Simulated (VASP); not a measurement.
A run of VASP 6.6.1 is set up as follows.

INCAR

```
SYSTEM = Ag8O
PREC = Accurate ; ENCUT = 520
EDIFF = 1E-6 ; ISMEAR = 0
SIGMA = 0.1 ; LREAL = .FALSE.
LASPH = .TRUE. ; NELM = 60
ALGO = Normal ; ISIF = 2
LWAVE = .FALSE. ; LCHARG = .TRUE.
LDIPOL = .TRUE. ; IDIPOL = 3
DIPOL = 0.5 0.5 0.501 ; GGA = PS
LELF = .TRUE. ; LVHAR = .TRUE.
LVACPOTAV = .TRUE. ; NBANDS = 57
```

File KPOINTS:

```
regular mesh
0
G
  12 12 1
  0 0 0
```

Contents of POSCAR:

```
Ag8O
1.0
    2.8709531734      0.0000000000      0.0000000000
   -1.4354765867      2.4863183812      0.0000000000
    0.0000000000      0.0000000000     35.3416030474
Ag O
8 1
Direct
    0.3333333333      0.6666666667      0.2405097468
    0.0000000000      0.0000000000      0.3065654579
    0.6666666667      0.3333333333      0.3726211690
    0.0000000000      0.0000000000      0.4386768801
    0.3333333333      0.6666666667      0.5046802517
    0.0000000000      0.0000000000      0.5707851554
    0.6666666667      0.3333333333      0.6368531826
    0.0000000000      0.0000000000      0.7022615639
    0.3333333333      0.6666666667      0.7384961619
```

Potentials or basis: VASP PAW PBE potentials, release 64 (Ag, O).

The run is started by

```sh
$ cat potpaw_PBE.64/Ag/POTCAR potpaw_PBE.64/O/POTCAR > POTCAR
$ mpirun -np 1 vasp_std > vasp.out
```

Question: Estimate the largest force.

Answer: 0.041 eV/Å.

Question: Estimate the band gap on the k mesh.

Answer: Zero (bands 47 and 48 overlap by 5.05 eV).

Forces in eV/Å, atoms in the order of the input:
```
Ag   0.000  0.000  0.041
Ag   0.000  0.000  0.017
Ag   0.000  0.000 -0.041
Ag   0.000  0.000 -0.008
Ag   0.000  0.000  0.001
Ag   0.000  0.000  0.001
Ag   0.000  0.000 -0.005
Ag   0.000  0.000 -0.021
O    0.000  0.000  0.014
```

Caveat: the PAW data sets were made with another functional, which shifts forces and pressure a little.

Run time: the PBEsol single point behind this (9 atoms in its input) took 20 min (wall time) on one MPI rank of Intel Xeon Platinum 8175M (Skylake/Cascade Lake). The host was shared, so the time is rough.
